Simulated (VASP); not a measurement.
Wanted: the native input for a VASP 6.6.1 run.

```
Task                   : relaxation of cell and atoms
Functional             : revPBE
Dispersion             : D3(BJ)
Potentials or basis    : VASP PAW PBE potentials, release 64 (Fe)
Cutoff                 : 600 eV
k mesh                 : 13 × 13 × 13
Occupations            : fermi-dirac, width 0.05 eV
Spin                   : collinear spin, ferromagnetic start
Starting moments       : [3.0] μB
Dipole correction      : no
Further INCAR settings : ALGO = Normal; EDIFF = 1e-06; IBRION = 2; EDIFFG = -0.01; NSW = 60; ISIF = 3
```

The structure of Fe lies in POSCAR:

```
Fe
1.0
    0.0000000000      1.9417396906      1.9651051623
    1.4984397099      0.0000000000      1.9651051623
    1.4984397099      1.9417396906      0.0000000000
Fe
1
Direct
    0.0000000000      0.0000000000      0.0000000000
```

The input as run:

INCAR

```
SYSTEM = Fe
ALGO = Normal
EDIFF = 1E-6
EDIFFG = -0.01
ENCUT = 600
GGA = RE
IBRION = 2
ISIF = 3
ISMEAR = -1
ISPIN = 2
IVDW = 12
LASPH = .True.
LCHARG = .False.
LMAXMIX = 4
LORBIT = 11
LREAL = .False.
LWAVE = .False.
MAGMOM = 3
NELM = 150
NSW = 60
PREC = Accurate
SIGMA = 0.05
```

KPOINTS

```
k-points
0
Gamma
  13 13 13
  0 0 0
```

Potentials or basis: VASP PAW PBE potentials, release 64 (Fe).

Command:

```console
$ cat potpaw_PBE.64/Fe/POTCAR > POTCAR
$ mpirun -np 1 vasp_std > vasp.out
```

It gave:

```yaml
Relaxed_volume: 10.96 Å³/atom
Relaxed_cell: a = 2.798 Å, b = 2.424 Å, c = 2.423 Å, α = 70.52°, β = 54.75°, γ = 54.73°
Space_group_after_relaxing_to_0.1_Å: Im-3m (No. 229)
Energy_gained_by_relaxing: 29.3 meV/atom
Ionic_steps: 16
Pressure_after_relaxing: 0.0 GPa
Net_moment: 2.10 μB per cell
Site_moments: Fe +2.10 μB
Valence_electrons_inside_the_program's_atomic_spheres: Fe 7.34
Dispersion_energy_per_atom: -0.709 eV
```

Caveat: the PAW data sets were made with another functional, which shifts forces and pressure a little.

Run time: 3.1 min on 1 thread of Intel(R) Xeon(R) 6975P-C (Granite Rapids), on a shared host, peak memory 0.25 GiB.
